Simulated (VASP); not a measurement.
Wanted: the native input for a VASP 6.6.1 run.

- Task: single point
- Functional: LDA
- Potentials or basis: VASP PAW LDA potentials, release 64 (S, Mo_sv)
- Cutoff: 400 eV
- k mesh: 12 × 12 × 1
- Occupations: gaussian, width 0.04 eV
- Spin: no spin polarisation
- Dipole correction: yes
- Further INCAR settings: ALGO = Normal; EDIFF = 1e-06; NBANDS = 20; NELMDL = -8

The structure of MoS2 (l.a) lies in POSCAR:

```
MoS2
1.0
    3.1528442654      0.0000000000      0.0000000000
   -1.5764221327      2.7304432280      0.0000000000
    0.0000000000      0.0000000000     24.3200000000
S Mo
2 1
Direct
    0.6666666667      0.3333333333      0.3105491090
    0.6666666667      0.3333333333      0.4373747384
    0.3333333333      0.6666666667      0.3738980755
```

The input as run:

INCAR

```
SYSTEM = MoS2
PREC     = Accurate       ! precision mode
ENCUT    = 400            ! plane-wave cutoff, eV
EDIFF    = 1E-6           ! SCF threshold, eV
ISMEAR   = 0              ! smearing method
SIGMA    = 0.04           ! smearing width, eV
LREAL    = .False.        ! projectors in reciprocal space
LASPH    = .True.         ! aspherical terms in the spheres
NELM     = 120            ! most SCF steps
ALGO     = Normal         ! electronic algorithm
ISIF     = 2              ! what is computed and relaxed
LWAVE    = .False.        ! write WAVECAR
LCHARG   = .False.        ! write CHGCAR
LDIPOL   = .True.       
IDIPOL   = 3            
DIPOL    = 0.5 0.5 0.374
NBANDS   = 20             ! bands
GGA_COMPAT= .False.      
NELMDL   = -8
```

KPOINTS

```
regular mesh
0
Gamma
  12 12 1
  0 0 0
```

Potentials or basis: VASP PAW LDA potentials, release 64 (S, Mo_sv).

Run with:

```console
$ cat potpaw_LDA.64/S/POTCAR potpaw_LDA.64/Mo_sv/POTCAR > POTCAR
$ mpirun -np 1 vasp_std > vasp.out
```

Results of the run:

- Largest force: 0.049 eV/Å
- Band gap on the k mesh: 1.71 eV, indirect (least direct gap 1.74 eV)

Run time: 71 s on 1 thread of Intel(R) Xeon(R) Platinum 8375C CPU @ 2.90GHz (Ice Lake) (shared host), peak memory 0.24 GiB.
